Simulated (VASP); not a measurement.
# Zn in VASP: notebook

Runs on Zn. Level: PBEsol. Tasks: single point.

Program: VASP 6.6.1. These are calculated values, not measurements. Logs are shortened: lines on timing, memory, paths and dates and some standing lists are left out, and cuts for length are marked.

## Step 1: The cell of the first run

The cell holds a slab with vacuum, 6 atoms: a = 2.590 Å, b = 4.916 Å, c = 21.233 Å, α = 90.00°, β = 90.00°, γ = 90.00°.

## Step 2: Single point, PBEsol

INCAR

```
SYSTEM = Zn
PREC     = Accurate       ! precision mode
ENCUT    = 520            ! plane-wave cutoff, eV
EDIFF    = 1E-6           ! SCF threshold, eV
ISMEAR   = -1             ! smearing method
SIGMA    = 0.05           ! smearing width, eV
LREAL    = .FALSE.        ! projectors in reciprocal space
LASPH    = .TRUE.         ! aspherical terms in the spheres
NELM     = 100            ! most SCF steps
ALGO     = Normal         ! electronic algorithm
ISIF     = 2              ! what is computed and relaxed
LWAVE    = .FALSE.        ! write WAVECAR
LCHARG   = .FALSE.        ! write CHGCAR
LDIPOL   = .TRUE.       
IDIPOL   = 3            
DIPOL    = 0.5 0.5 0.500
GGA      = PS             ! functional
NBANDS   = 45             ! bands
EFIELD   = -0.1
```

KPOINTS

```
regular mesh
0
G
  16 8 1
  0 0 0
```

POSCAR

```
Zn
1.0
    2.5897393325      0.0000000000      0.0000000000
    0.0000000000      4.9158409014      0.0000000000
    0.0000000000      0.0000000000     21.2332000000
Zn
6
Direct
    0.7500000000      0.7500000000      0.3876758600
    0.2500000000      0.2500000000      0.3874639479
    0.2500000000      0.7500000000      0.5000812738
    0.7500000000      0.2500000000      0.4999186056
    0.7500000000      0.7500000000      0.6125361142
    0.2500000000      0.2500000000      0.6123241984
```

Potentials or basis: VASP PAW PBE potentials, release 64 (Zn).

Command:

```
cat potpaw_PBE.64/Zn/POTCAR > POTCAR
mpirun -np 1 vasp_std > vasp.out
```

OUTCAR:

```text
SYSTEM = Zn
   PREC = Accurate
   ENCUT = 520
   EDIFF = 1E-6
   ISMEAR = -1
   LREAL = .FALSE.
   LASPH = .TRUE.
   NELM = 100
   ISIF = 2
   GGA = PS

 ion  position               nearest neighbor table
   1  0.750  0.750  0.388-   3 2.72   3 2.72   2 2.78   2 2.78   2 2.78   2 2.78
   2  0.250  0.250  0.387-   4 2.72   4 2.72   1 2.78   1 2.78   1 2.78   1 2.78
   3  0.250  0.750  0.500-   1 2.72   1 2.72   5 2.72   5 2.72   4 2.78   4 2.78   4 2.78   4 2.78

   4  0.750  0.250  0.500-   6 2.72   6 2.72   2 2.72   2 2.72   3 2.78   3 2.78   3 2.78   3 2.78

   5  0.750  0.750  0.613-   3 2.72   3 2.72   6 2.78   6 2.78   6 2.78   6 2.78
   6  0.250  0.250  0.612-   4 2.72   4 2.72   5 2.78   5 2.78   5 2.78   5 2.78

  LATTYP: Found a simple orthorhombic cell.
 ALAT       =     2.5897393325
 B/A-ratio  =     1.8981991121
 C/A-ratio  =     8.1989718940

  Lattice vectors:

 A1 = (   2.5897393325,   0.0000000000,   0.0000000000)
 A2 = (   0.0000000000,   4.9158409014,   0.0000000000)
 A3 = (   0.0000000000,   0.0000000000,  21.2332000000)

Analysis of symmetry for initial positions (statically):
=====================================================================
 Subroutine PRICEL returns:
 Original cell was already a primitive cell.

 Routine SETGRP: Setting up the symmetry group for a
 simple orthorhombic supercell.

 Subroutine GETGRP returns: Found  8 space group operations
 (whereof  2 operations were pure point group operations)
 out of a pool of  8 trial point group operations.

The static configuration has the point symmetry S_2 .
 The point group associated with its full space group is D_2h.

Analysis of symmetry for dynamics (positions and initial velocities):
=====================================================================
 An external electric field (EFIELD) may reduce the allowed symmetry operations
 Subroutine PRICEL returns:
 Original cell was already a primitive cell.

 Routine SETGRP: Setting up the symmetry group for a
 simple orthorhombic supercell.

 Subroutine GETGRP returns: Found  4 space group operations
 (whereof  1 operations were pure point group operations)
 out of a pool of  8 trial point group operations.

The dynamic configuration has the point symmetry C_1 .
 The point group associated with its full space group is C_2v.

 Subroutine INISYM returns: Found  4 space group operations
 (whereof  1 operations are pure point group operations),
 and found     1 'primitive' translations

----------------------------------------------------------------------------------------

                                     Primitive cell

  volume of cell :     270.3145

  direct lattice vectors                    reciprocal lattice vectors
     2.589739333  0.000000000  0.000000000     0.386139249  0.000000000  0.000000000
     0.000000000  4.915840901  0.000000000     0.000000000  0.203423996  0.000000000
     0.000000000  0.000000000 21.233200000     0.000000000  0.000000000  0.047096057

  length of vectors
     2.589739333  4.915840901 21.233200000     0.386139249  0.203423996  0.047096057

  position of ions in fractional coordinates (direct lattice)
     0.750000000  0.750000000  0.387675860
     0.250000000  0.250000000  0.387463948
     0.250000000  0.750000000  0.500081274
     0.750000000  0.250000000  0.499918606
     0.750000000  0.750000000  0.612536114
     0.250000000  0.250000000  0.612324198

  ion indices of the primitive-cell ions
   primitive index   ion index
                 1           1
                 2           2
                 3           3
                 4           4
                 5           5
                 6           6

----------------------------------------------------------------------------------------

 KPOINTS: regular mesh

Automatic generation of k-mesh.
 Grid dimensions read from file:
 generate k-points for:   16    8    1

 Generating k-lattice:

  Cartesian coordinates                     Fractional coordinates (reciprocal lattice)
     0.024133703  0.000000000  0.000000000     0.062500000  0.000000000  0.000000000
     0.000000000  0.025428000  0.000000000     0.000000000  0.125000000  0.000000000
     0.000000000  0.000000000  0.047096057     0.000000000  0.000000000  1.000000000

  Length of vectors
     0.024133703  0.025428000  0.047096057

  Shift w.r.t. Gamma in fractional coordinates (k-lattice)
     0.000000000  0.000000000  0.000000000

 Subroutine IBZKPT returns following result:
 ===========================================

 Found     45 irreducible k-points:

 Following reciprocal coordinates:
            Coordinates               Weight
  0.000000  0.000000  0.000000      1.000000
  0.062500  0.000000  0.000000      2.000000
  0.125000  0.000000  0.000000      2.000000
  0.187500  0.000000  0.000000      2.000000
  0.250000  0.000000  0.000000      2.000000
  0.312500  0.000000  0.000000      2.000000
[... 16 lines left out ...]
  0.250000  0.250000  0.000000      4.000000
  0.312500  0.250000  0.000000      4.000000
 [... further k-points ...]
   k-points           NKPTS =     45   k-points in BZ     NKDIM =     45   number of bands    NBANDS=     45
   number of dos      NEDOS =    301   number of ions     NIONS =      6
   total plane-waves  NPLWV = 128000
   dimension x,y,z NGX =    20 NGY =   40 NGZ =  160
   dimension x,y,z NGXF=    40 NGYF=   80 NGZF=  320
   ions per type =               6
   NGX,Y,Z   is equivalent  to a cutoff of  12.84, 13.53, 12.53 a.u.
   NGXF,Y,Z  is equivalent  to a cutoff of  25.68, 27.05, 25.05 a.u.
 SYSTEM =  Zn
   PREC   = accura    normal or accurate (medium, high low for compatibility)
   ISTART =      0    job   : 0-new  1-cont  2-samecut
   ICHARG =      2    charge: 1-file 2-atom 10-const
   ISPIN  =      1    spin polarized calculation?
   LNONCOLLINEAR =      F non collinear calculations
   LSORBIT =      F    spin-orbit coupling
   LASPH  =      T    aspherical Exc in radial PAW
   ENCUT  =  520.0 eV  38.22 Ry    6.18 a.u.   4.82  9.14 39.48*2*pi/ulx,y,z
   NELM   =    100;   NELMIN=  2; NELMDL= -5     # of ELM steps
   EDIFF  = 0.1E-05   stopping-criterion for ELM
   LREAL  =      F    real-space projection
   EDIFFG = 0.1E-04   stopping-criterion for IOM
   NSW    =      0    number of steps for IOM
   IBRION =     -1    ionic relax: 0-MD 1-quasi-New 2-CG
   NFREE  =      0    steps in history (QN), initial steepest desc. (CG)
   ISIF   =      2    stress and relaxation
   ISYM   =      2    0-nonsym 1-usesym 2-fastsym
   POTIM  = 0.5000    time-step for ionic-motion
   TEBEG  =    0.0;   TEEND  =   0.0 temperature during run
   PSTRESS=    0.0 pullay stress
   NELECT =      72.0000    total number of electrons
   NUPDOWN=      -1.0000    fix difference up-down
   EMIN   =  10.00;   EMAX   =-10.00  energy-range for DOS
   EFERMI =   0.00;   METHOD = LEGACY
   ISMEAR =    -1;   SIGMA  =   0.05  broadening in eV -4-tet -1-fermi 0-gaus
   EFERMI_NEDOS =   21; number of points for ismear=-14 and -15
   IALGO  =     38    algorithm
   IMIX   =      4    mixing-type and parameters
     AMIX     =   0.40;   BMIX     =  1.00
     AMIX_MAG =   1.60;   BMIX_MAG =  1.00
  volume/ion in A,a.u.               =      45.05       304.03
  Fermi-wavevector in a.u.,A,eV,Ry     =   1.053325  1.990496 15.095588  1.109494
  Thomas-Fermi vector in A             =   2.188443
   LORBIT       =      0    0 simple, 1 ext, 2 COOP (PROOUT), +10 PAW based schemes
   GGA     = PS    functional components
   LHFCALC =     F    Hartree Fock is set to
   AEXX    =    0.0000 exact exchange contribution
   IVDW    =     0    specifies the selected vdW correction
   LEPSILON=     F    determine dielectric tensor
   LRPA    =     F    only Hartree local field effects (RPA)
 non-spin polarized calculation
  energy-cutoff  :      520.00
  volume of cell :      270.31
 maximum number of plane-waves:      7332
 NGX is ok and might be reduce to    20

 dipolmoment           0.000000      0.000000      0.020612 electrons x Angstroem

 number of electron      72.0000011 magnetization

 dipolmoment           0.000000      0.000000     -0.055336 electrons x Angstroem

 Free energy of the ion-electron system (eV)
  ---------------------------------------------------
  ext. energy  EPLUGINS =         0.00000000
  ---------------------------------------------------
  free energy    TOTEN  =        -8.29616157 eV

  energy without entropy =       -8.27945764  energy(sigma->0) =       -8.28780960

 E-fermi :  -1.9777     XC(G=0):  -4.7288

 val. band max:       -2.0164457158   @ k =   0.0625   0.1250   0.0000
 cond. band min:      -1.9562574257   @ k =   0.2500   0.2500   0.0000
 fundamental gap:      0.0601882901
 Fermi energy:        -1.9777438245

 k-point     1 :       0.0000    0.0000    0.0000
  band No.  band energies     occupation
      1     -11.6220      2.00000
      2     -10.3631      2.00000
      3     -10.2018      2.00000
      4     -10.1972      2.00000
      5      -9.9913      2.00000
      6      -9.8938      2.00000
[... 37 lines left out ...]
     44       2.3965      0.00000
     45       3.5529      0.00000

 k-point     2 :       0.0625    0.0000    0.0000
  band No.  band energies     occupation
      1     -11.5297      2.00000
      2     -10.2856      2.00000
      3     -10.1585      2.00000
      4     -10.1499      2.00000
      5      -9.9536      2.00000
      6      -9.8801      2.00000
[... 37 lines left out ...]
     44       2.4837      0.00000
     45       3.6415      0.00000

 k-point     3 :       0.1250    0.0000    0.0000
  band No.  band energies     occupation
      1     -11.2573      2.00000
      2     -10.0685      2.00000
      3     -10.0364      2.00000
      4     -10.0217      2.00000
      5      -9.8511      2.00000
      6      -9.8405      2.00000
[... 997 lines left out ...]
     44       4.0248      0.00000
     45       4.1757      0.00000

 k-point    24 :       0.3125    0.2500    0.0000
  band No.  band energies     occupation
      1      -9.9308      2.00000
      2      -9.7802      2.00000
      3      -9.7638      2.00000
      4      -9.7483      2.00000
      5      -9.7232      2.00000
      6      -9.6640      2.00000
[... 37 lines left out ...]
     44       3.7608      0.00000
     45       4.3614      0.00000

 [... further k-points ...]

------------------------ aborting loop because EDIFF is reached ----------------------------------------

 vacuum level on the upper side and lower side of the slab       (xc-potential included)         0.485        -0.821

  FORCE on cell =-STRESS in cart. coord.  units (eV):
  Direction    XX          YY          ZZ          XY          YZ          ZX
  --------------------------------------------------------------------------------------
  -------------------------------------------------------------------------------------
  Total       -4.1316582     -5.9493103      0.1257098      0.0000000      0.0000000      0.0000000
  in kB      -24.4886954    -35.2620762      0.7450927      0.0000000      0.0000000      0.0000000
  external PRESSURE =     -19.6685596 kB  Pullay stress =       0.0000000 kB

 VOLUME and BASIS-vectors are now :
 -----------------------------------------------------------------------------
  energy-cutoff  :      520.00
  volume of cell :      270.31
      direct lattice vectors                 reciprocal lattice vectors
     2.589739333  0.000000000  0.000000000     0.386139249  0.000000000  0.000000000
     0.000000000  4.915840901  0.000000000     0.000000000  0.203423996  0.000000000
     0.000000000  0.000000000 21.233200000     0.000000000  0.000000000  0.047096057

 POSITION                                       TOTAL-FORCE (eV/Angst)
 -----------------------------------------------------------------------------------
      1.94230      3.68688      8.23160         0.000000      0.000000     -0.015878
      0.64743      1.22896      8.22710         0.000000      0.000000     -0.009479
      0.64743      3.68688     10.61833         0.000000      0.000000     -0.002574
      1.94230      1.22896     10.61487         0.000000      0.000000     -0.002382
      1.94230      3.68688     13.00610         0.000000      0.000000      0.012000
      0.64743      1.22896     13.00160         0.000000      0.000000      0.018314
 -----------------------------------------------------------------------------------
    total drift:                               -0.000000      0.000000      0.000348

  FREE ENERGIE OF THE ION-ELECTRON SYSTEM (eV)
  ---------------------------------------------------
  free  energy   TOTEN  =        -8.2961615721 eV

  energy  without entropy=       -8.2794576355  energy(sigma->0) =       -8.28780960

 vacuum level on the upper side and lower side of the slab         2.920         1.633
```

Run time: 16 min. Hardware: 1 thread of Intel Xeon 8481C, shared host; peak memory 0.59 GiB.

What came out:

```yaml
Free_energy: -8.2962 eV
Largest_force: 0.018 eV/Å
Band_gap_on_the_k_mesh: zero (bands 36 and 37 overlap by 2.44 eV)
```

Forces in eV/Å, atoms in the order of the input:
```
Zn   0.000  0.000 -0.016
Zn   0.000  0.000 -0.009
Zn   0.000  0.000 -0.003
Zn   0.000  0.000 -0.002
Zn   0.000  0.000  0.012
Zn   0.000  0.000  0.018
```

Caveat: the PAW data sets were made with another functional, which shifts forces and pressure a little.

## Step 3: Single point, PBEsol

INCAR

```
PREC = Accurate
ENCUT = 520
EDIFF = 1E-7
ISMEAR = -1
SIGMA = 0.05
LREAL = False
LASPH = True
NELM = 60
ALGO = Normal
ISIF = 2
LWAVE = False
LCHARG = False
LDIPOL = True
IDIPOL = 3
DIPOL = 0.5 0.5 0.500
GGA = PS
NBANDS = 45
EFIELD = -0.1
```

KPOINTS

```
regular mesh
0
Gamma
  16 8 1
```

POSCAR is that of step 2.

Potentials or basis: VASP PAW PBE potentials, release 64 (Zn).

Command:

```
cat potpaw_PBE.64/Zn/POTCAR > POTCAR
mpirun -np 1 vasp_std > vasp.out
```

Wall time 18 min (1 thread of Intel Xeon 8481C, shared host); peak memory 0.59 GiB.

It converged, with:

```yaml
Free_energy: -8.2962 eV
Largest_force: 0.018 eV/Å
Band_gap_on_the_k_mesh: zero (bands 36 and 37 overlap by 2.44 eV)
```

Forces on the atoms (eV/Å):
```
Zn   0.000  0.000 -0.016
Zn   0.000  0.000 -0.010
Zn   0.000  0.000 -0.003
Zn   0.000  0.000 -0.002
Zn   0.000  0.000  0.012
Zn   0.000  0.000  0.018
```

Levels at points of the mesh, in eV from the Fermi level:
```tsv
k point	band 33	band 34	band 35	band 36	band 37	band 38	band 39	band 40
(0.00, 0.00, 0.00)	-4.50	-2.72	-2.32	-1.74	-1.03	-1.02	0.96	1.72
(0.50, 0.00, 0.00)	-1.63	-1.63	0.58	0.58	2.87	2.87	3.96	3.96
(0.00, 0.50, 0.00)	-5.81	-5.81	-3.24	-3.24	0.06	0.06	3.56	3.56
(0.50, 0.50, 0.00)	-1.55	-1.55	-0.98	-0.98	1.09	1.09	2.53	2.53
```

Caveat: the PAW data sets were made with another functional, which shifts forces and pressure a little.

The gap in the log of VASP goes by the Fermi energy; the results here count the filled bands.